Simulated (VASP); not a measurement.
# Ni in VASP: single point with LDA

Aim: the single point of Ni with LDA.

All numbers are computed with VASP 6.6.1; they aren't measurements. Logs are shortened: lines on timing, memory, paths and dates and some standing lists are left out, and cuts for length are marked.

### Step 1. The cell of the first run

The typed cell holds 3 atoms: a = 3.962 Å, b = 5.603 Å, c = 2.365 Å, α = 90.00°, β = 146.89°, γ = 90.00°.

### Step 2. Single point, LDA, collinear spin, ferromagnetic start

INCAR

```
SYSTEM = Ni
  PREC = Accurate
  ENCUT = 520
  EDIFF = 1E-6
  ISMEAR = 0
  SIGMA = 0.1
  LREAL = .False.
  LASPH = .True.
  NELM = 150
  ALGO = Normal
  ISIF = 2
  LWAVE = .False.
  LCHARG = .False.
  ISPIN = 2
  MAGMOM = 0.65 0.65 0.65
  LORBIT = 11
  LMAXMIX = 4
  NBANDS = 26
  KPAR = 4
```

KPOINTS

```
regular mesh
0
Gamma
  9 6 26
  0 0 0
```

POSCAR

```
Ni
1.0
    3.9621890774     -0.0000000028      0.0005896626
   -0.0000000039      5.6033815918      0.0000525722
   -1.9809016756      0.0000121601      1.2914830907
Ni
3
Direct
    0.0000000000      0.0000000000      0.0000000000
    0.3333333333      0.6666666667      0.0000000000
    0.6666666667      0.3333333333      0.0000000000
```

Potentials or basis: VASP PAW LDA potentials, release 64 (Ni).

Started as:

```
cat potpaw_LDA.64/Ni/POTCAR > POTCAR
mpirun -np 4 vasp_std > vasp.out
```

OUTCAR:

```text
SYSTEM = Ni
   PREC = Accurate
   ENCUT = 520
   EDIFF = 1E-6
   ISMEAR = 0
   LREAL = .False.
   LASPH = .True.
   NELM = 150
   ISIF = 2
   ISPIN = 2
   LORBIT = 11

 ion  position               nearest neighbor table
   1  0.000  0.000  0.000-   2 2.29   3 2.29   2 2.36   3 2.36   3 2.37   2 2.37
   2  0.333  0.667  0.000-   1 2.29   3 2.29   1 2.36   3 2.36   1 2.37   3 2.37
   3  0.667  0.333  0.000-   1 2.29   2 2.29   1 2.36   2 2.36   1 2.37   2 2.37

  LATTYP: Found a simple monoclinic cell.
 ALAT       =     3.9621891213
 B/A-ratio  =     1.4142135624
 C/A-ratio  =     1.5349272208
 COS(beta)  =    -0.9771817085

  Lattice vectors:

 A1 = (  -3.9621890774,   0.0000000028,  -0.0005896626)
 A2 = (  -0.0000000039,   5.6033815918,   0.0000525722)
 A3 = (   5.9430907530,  -0.0000121629,  -1.2908934281)

Analysis of symmetry for initial positions (statically):
=====================================================================
 Subroutine PRICEL returns following result:

  LATTYP: Found a triclinic cell.
 ALAT       =     2.3649157651
 B/A-ratio  =     1.0924515414
 C/A-ratio  =     0.9672948987
 COS(alpha) =     0.0001567754
 COS(beta)  =     0.4837330842
 COS(gamma) =     0.5461276807

  Lattice vectors:

 A1 = (   0.6601719820,   1.8677817046,  -1.2916621208)
 A2 = (  -0.0003857258,  -0.0000243180,  -2.5835558440)
 A3 = (  -1.3207296936,   1.8677938647,  -0.0001790301)

   3 primitive cells build up your supercell.

 Routine SETGRP: Setting up the symmetry group for a
 simple monoclinic supercell.

 Subroutine GETGRP returns: Found  2 space group operations
 (whereof  2 operations were pure point group operations)
 out of a pool of  4 trial point group operations.

The static configuration has the point symmetry S_2 .

Analysis of symmetry for dynamics (positions and initial velocities):
=====================================================================
 Subroutine PRICEL returns following result:

  LATTYP: Found a triclinic cell.
 ALAT       =     2.3649157651
 B/A-ratio  =     1.0924515414
 C/A-ratio  =     0.9672948987
 COS(alpha) =     0.0001567754
 COS(beta)  =     0.4837330842
 COS(gamma) =     0.5461276807

  Lattice vectors:

 A1 = (   0.6601719820,   1.8677817046,  -1.2916621208)
 A2 = (  -0.0003857258,  -0.0000243180,  -2.5835558440)
 A3 = (  -1.3207296936,   1.8677938647,  -0.0001790301)

   3 primitive cells build up your supercell.

 Routine SETGRP: Setting up the symmetry group for a
 simple monoclinic supercell.

 Subroutine GETGRP returns: Found  2 space group operations
 (whereof  2 operations were pure point group operations)
 out of a pool of  4 trial point group operations.

The dynamic configuration has the point symmetry S_2 .

Analysis of structural, dynamic, and magnetic symmetry:
=====================================================================
 Subroutine PRICEL returns following result:

  LATTYP: Found a triclinic cell.
 ALAT       =     2.3649157651
 B/A-ratio  =     1.0924515414
 C/A-ratio  =     0.9672948987
 COS(alpha) =     0.0001567754
 COS(beta)  =     0.4837330842
 COS(gamma) =     0.5461276807

  Lattice vectors:

 A1 = (   0.6601719820,   1.8677817046,  -1.2916621208)
 A2 = (  -0.0003857258,  -0.0000243180,  -2.5835558440)
 A3 = (  -1.3207296936,   1.8677938647,  -0.0001790301)

   3 primitive cells build up your supercell.

 Routine SETGRP: Setting up the symmetry group for a
 simple monoclinic supercell.

 Subroutine GETGRP returns: Found  2 space group operations
 (whereof  2 operations were pure point group operations)
 out of a pool of  4 trial point group operations.

The overall configuration has the point symmetry S_2 .

 Subroutine INISYM returns: Found  2 space group operations
 (whereof  2 operations are pure point group operations),
 and found     3 'primitive' translations

----------------------------------------------------------------------------------------

                                     Primitive cell

  volume of cell :       9.5599

  direct lattice vectors                    reciprocal lattice vectors
     0.660171982  1.867781705 -1.291662121     0.504771481  0.356927326 -0.000078722
    -0.000385726 -0.000024318 -2.583555844    -0.252328137 -0.178460031 -0.387024083
    -1.320729694  1.867793865 -0.000179030    -0.504771480  0.178463661  0.000073683

  length of vectors
     2.364915765  2.583555873  2.287570956     0.618216281  0.495282861  0.535391007

  position of ions in fractional coordinates (direct lattice)
     0.000000000  0.000000000  0.000000000

  ion indices of the primitive-cell ions
   primitive index   ion index
                 1           1

----------------------------------------------------------------------------------------

 KPOINTS: regular mesh

Automatic generation of k-mesh.
 Grid dimensions read from file:
 generate k-points for:    9    6   26

 Generating k-lattice:

  Cartesian coordinates                     Fractional coordinates (reciprocal lattice)
     0.028036460 -0.000000403  0.043002863     0.111111111 -0.000000000  0.000000000
     0.000000000  0.029743944 -0.000000280     0.000000000  0.166666667  0.000000000
    -0.000004431 -0.000000279  0.029774111     0.000000000  0.000000000  0.038461538

  Length of vectors
     0.051335068  0.029743944  0.029774111

  Shift w.r.t. Gamma in fractional coordinates (k-lattice)
     0.000000000  0.000000000  0.000000000

 Subroutine IBZKPT returns following result:
 ===========================================

 Found    704 irreducible k-points:

 Following reciprocal coordinates:
            Coordinates               Weight
  0.000000  0.000000  0.000000      1.000000
  0.111111  0.000000  0.000000      2.000000
  0.222222 -0.000000  0.000000      2.000000
  0.333333  0.000000 -0.000000      2.000000
  0.444444 -0.000000  0.000000      2.000000
  0.000000  0.166667  0.000000      2.000000
[... 16 lines left out ...]
 -0.444444  0.333333 -0.000000      2.000000
  0.000000  0.500000 -0.000000      1.000000
 [... further k-points ...]
   k-points           NKPTS =    704   k-points in BZ     NKDIM =    704   number of bands    NBANDS=     26
   number of dos      NEDOS =    301   number of ions     NIONS =      3
   total plane-waves  NPLWV =  22680
   dimension x,y,z NGX =    30 NGY =   42 NGZ =   18
   dimension x,y,z NGXF=    60 NGYF=   84 NGZF=   36
   ions per type =               3
   NGX,Y,Z   is equivalent  to a cutoff of  12.59, 12.46, 12.65 a.u.
   NGXF,Y,Z  is equivalent  to a cutoff of  25.17, 24.92, 25.31 a.u.
 SYSTEM =  Ni
   PREC   = accura    normal or accurate (medium, high low for compatibility)
   ISTART =      0    job   : 0-new  1-cont  2-samecut
   ICHARG =      2    charge: 1-file 2-atom 10-const
   ISPIN  =      2    spin polarized calculation?
   LNONCOLLINEAR =      F non collinear calculations
   LSORBIT =      F    spin-orbit coupling
   LASPH  =      T    aspherical Exc in radial PAW
   ENCUT  =  520.0 eV  38.22 Ry    6.18 a.u.   7.37 10.42  4.40*2*pi/ulx,y,z
   NELM   =    150;   NELMIN=  2; NELMDL= -5     # of ELM steps
   EDIFF  = 0.1E-05   stopping-criterion for ELM
   LREAL  =      F    real-space projection
   EDIFFG = 0.1E-04   stopping-criterion for IOM
   NSW    =      0    number of steps for IOM
   IBRION =     -1    ionic relax: 0-MD 1-quasi-New 2-CG
   NFREE  =      0    steps in history (QN), initial steepest desc. (CG)
   ISIF   =      2    stress and relaxation
   ISYM   =      2    0-nonsym 1-usesym 2-fastsym
   POTIM  = 0.5000    time-step for ionic-motion
   TEBEG  =    0.0;   TEEND  =   0.0 temperature during run
   PSTRESS=    0.0 pullay stress
   NELECT =      30.0000    total number of electrons
   NUPDOWN=      -1.0000    fix difference up-down
   EMIN   =  10.00;   EMAX   =-10.00  energy-range for DOS
   EFERMI =   0.00;   METHOD = LEGACY
   ISMEAR =     0;   SIGMA  =   0.10  broadening in eV -4-tet -1-fermi 0-gaus
   EFERMI_NEDOS =   21; number of points for ismear=-14 and -15
   IALGO  =     38    algorithm
   IMIX   =      4    mixing-type and parameters
     AMIX     =   0.40;   BMIX     =  1.00
     AMIX_MAG =   1.60;   BMIX_MAG =  1.00
  volume/ion in A,a.u.               =       9.56        64.51
  Fermi-wavevector in a.u.,A,eV,Ry     =   1.661846  3.140434 37.575657  2.761733
  Thomas-Fermi vector in A             =   2.748839
   LORBIT       =     11    0 simple, 1 ext, 2 COOP (PROOUT), +10 PAW based schemes
   GGA     = CA    functional components
   LHFCALC =     F    Hartree Fock is set to
   AEXX    =    0.0000 exact exchange contribution
   IVDW    =     0    specifies the selected vdW correction
   LEPSILON=     F    determine dielectric tensor
   LRPA    =     F    only Hartree local field effects (RPA)
 spin polarized calculation
 Gauss-broadening in eV      SIGMA  =   0.10
  energy-cutoff  :      520.00
  volume of cell :       28.68
 maximum number of plane-waves:       807
 NGX is ok and might be reduce to    30

 number of electron      29.9999989 magnetization       1.6468881

 Free energy of the ion-electron system (eV)
  ---------------------------------------------------
  ext. energy  EPLUGINS =         0.00000000
  ---------------------------------------------------
  free energy    TOTEN  =       -19.48361993 eV

  energy without entropy =      -19.46159559  energy(sigma->0) =      -19.47260776

 E-fermi :  10.9659     XC(G=0): -14.3874

 val. band max:       10.9657673416   @ k =  -0.3333   0.1667   0.1538
 cond. band min:      10.9659435110   @ k =  -0.2222   0.3333   0.3846
 fundamental gap:      0.0001761694
 Fermi energy:        10.9658587723

 spin component 1

 k-point     1 :       0.0000    0.0000    0.0000
  band No.  band energies     occupation
      1       1.0978      1.00000
      2       4.9596      1.00000
      3       4.9596      1.00000
      4       7.7566      1.00000
      5       7.8423      1.00000
      6       7.8423      1.00000
[... 18 lines left out ...]
     25      35.1495      0.00000
     26      37.5062      0.00000

 k-point     2 :       0.1111    0.0000    0.0000
  band No.  band energies     occupation
      1       1.5226      1.00000
      2       5.2568      1.00000
      3       5.2748      1.00000
      4       7.7427      1.00000
      5       7.8125      1.00000
      6       7.8644      1.00000
[... 18 lines left out ...]
     25      35.6789      0.00000
[... 608 lines left out ...]
     25      31.1214      0.00000
     26      34.3269      0.00000

 k-point    24 :       0.0000    0.5000   -0.0000
  band No.  band energies     occupation
      1       2.3566      1.00000
      2       2.3566      1.00000
      3       5.5176      1.00000
      4       7.5784      1.00000
      5       8.0165      1.00000
      6       8.0165      1.00000
[... 18 lines left out ...]
     25      35.6222      0.00000
     26      36.3548      0.00000

 [... further k-points ...]

 spin component 2

 k-point     1 :       0.0000    0.0000    0.0000
  band No.  band energies     occupation
      1       1.1460      1.00000
      2       5.1416      1.00000
      3       5.1416      1.00000
      4       8.3194      1.00000
      5       8.3551      1.00000
      6       8.3551      1.00000
[... 18 lines left out ...]
     25      35.2968      0.00000
     26      37.5524      0.00000

 k-point     2 :       0.1111    0.0000    0.0000
  band No.  band energies     occupation
      1       1.5714      1.00000
      2       5.4491      1.00000
      3       5.4603      1.00000
      4       8.2994      1.00000
      5       8.3164      1.00000
      6       8.3575      1.00000
[... 18 lines left out ...]
     25      35.7476      0.00000
[... 608 lines left out ...]
     25      31.2316      0.00000
     26      34.3717      0.00000

 k-point    24 :       0.0000    0.5000   -0.0000
  band No.  band energies     occupation
      1       2.4091      1.00000
      2       2.4091      1.00000
      3       5.8774      1.00000
      4       8.0723      1.00000
      5       8.5786      1.00000
      6       8.5786      1.00000
[... 18 lines left out ...]
     25      35.6547      0.00000
     26      36.4837      0.00000

 [... further k-points ...]

------------------------ aborting loop because EDIFF is reached ----------------------------------------

  FORCE on cell =-STRESS in cart. coord.  units (eV):
  Direction    XX          YY          ZZ          XY          YZ          ZX
  --------------------------------------------------------------------------------------
  -------------------------------------------------------------------------------------
  Total        3.8256970      4.9591756     -0.0384743     -1.5359849      0.0003870     -0.0057157
  in kB      213.7213509    277.0427757     -2.1493518    -85.8073110      0.0216222     -0.3193061
  external PRESSURE =     162.8715916 kB  Pullay stress =       0.0000000 kB

 VOLUME and BASIS-vectors are now :
 -----------------------------------------------------------------------------
  energy-cutoff  :      520.00
  volume of cell :       28.68
      direct lattice vectors                 reciprocal lattice vectors
     3.962189077 -0.000000003  0.000589663     0.252328136 -0.000003631  0.387025763
    -0.000000004  5.603381592  0.000052572     0.000000000  0.178463662 -0.000001680
    -1.980901676  0.000012160  1.291483091    -0.000115207 -0.000007263  0.774126888

 POSITION                                       TOTAL-FORCE (eV/Angst)
 -----------------------------------------------------------------------------------
      0.00000      0.00000      0.00000        -0.000000      0.000000      0.000000
      1.32073      3.73559      0.00023        -0.000000      0.000000     -0.000000
      2.64146      1.86779      0.00041         0.000000     -0.000000      0.000000
 -----------------------------------------------------------------------------------
    total drift:                               -0.000000      0.000000      0.000000

  FREE ENERGIE OF THE ION-ELECTRON SYSTEM (eV)
  ---------------------------------------------------
  free  energy   TOTEN  =       -19.4836199274 eV

  energy  without entropy=      -19.4615955917  energy(sigma->0) =      -19.47260776

 total charge

# of ion       s       p       d       tot
------------------------------------------
    1        0.563   0.623   8.411   9.597
    2        0.563   0.623   8.411   9.597
    3        0.563   0.623   8.411   9.597
--------------------------------------------------
tot          1.688   1.869  25.234  28.791

 magnetization (x)

# of ion       s       p       d       tot
------------------------------------------
    1       -0.005  -0.017   0.568   0.546
    2       -0.005  -0.017   0.568   0.546
    3       -0.005  -0.017   0.568   0.546
--------------------------------------------------
tot         -0.014  -0.052   1.704   1.637
```

It took 5.9 min on 4 MPI ranks of Intel Xeon Platinum 8259CL at 2.50GHz (Skylake/Cascade Lake), shared host; peak memory 0.72 GiB.

What came out:

- Free energy: -19.4836 eV
- Pressure: 16.3 GPa
- Net moment: 1.65 μB per cell
- Site moments: Ni +0.55 μB
- Valence electrons inside the program's atomic spheres: Ni 9.60

Caveat: the stress differs along the axes, from -0 to 28 GPa.
